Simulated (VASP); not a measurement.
## HgS: single point with PBEsol

Slab: HgS, a slab with vacuum.

```
Hg S
1.0
     4.19636    0.00000    0.00000
    -2.09818    3.63415    0.00000
     0.00000    0.00000    7.87025
Hg S
2 2
Direct
  0.66667 0.33333 0.43658
  0.33333 0.66667 0.00011
  0.66667 0.33333 0.76371
  0.33333 0.66667 0.32724
```

```json
{
  "Program": "VASP 6.6.1",
  "Task": "single point",
  "Functional": "PBEsol",
  "Potentials or basis": "VASP PAW PBE potentials, release 64 (Hg, S)",
  "Cutoff": "400 eV",
  "k mesh": "4 × 4 × 2",
  "Occupations": "fermi-dirac, width 0.05 eV",
  "Spin": "no spin polarisation",
  "Dipole correction": "no",
  "Further INCAR settings": "ALGO = Normal; EDIFF = 1e-06; NBANDS = 26; NELMDL = -8"
}
```

```
Largest force          : 1.425 eV/Å
Band gap on the k mesh : zero (filled and empty bands touch)
```

Forces in eV/Å, atoms in the order of the input:
```
Hg   0.000  0.000  0.735
Hg   0.000  0.000 -1.306
S    0.000  0.000  1.425
S    0.000  0.000 -0.854
```

Levels at points of the mesh, in eV from the Fermi level:
```csv
k point,band 16,band 17,band 18,band 19,band 20,band 21
"(0.00, 0.00, 0.00)",-1.13,-1.03,-0.03,-0.03,1.44,5.47
"(0.50, 0.00, 0.00)",-2.23,-1.79,-0.37,0.99,2.37,3.33
"(0.00, 0.00, 0.50)",-1.05,-0.13,-0.13,0.52,1.19,4.67
"(0.50, 0.00, 0.50)",-2.13,-1.53,-0.52,0.75,1.50,3.36
```

Wall time 47 s on 1 thread of Intel Xeon 8259CL, on a shared host, peak memory 0.18 GiB.

Caveat: the k points lie up to 0.43 Å⁻¹ apart; the PAW data sets were made with another functional, which shifts forces and pressure a little; spin-orbit coupling is left out, which moves the levels of the heavy elements.
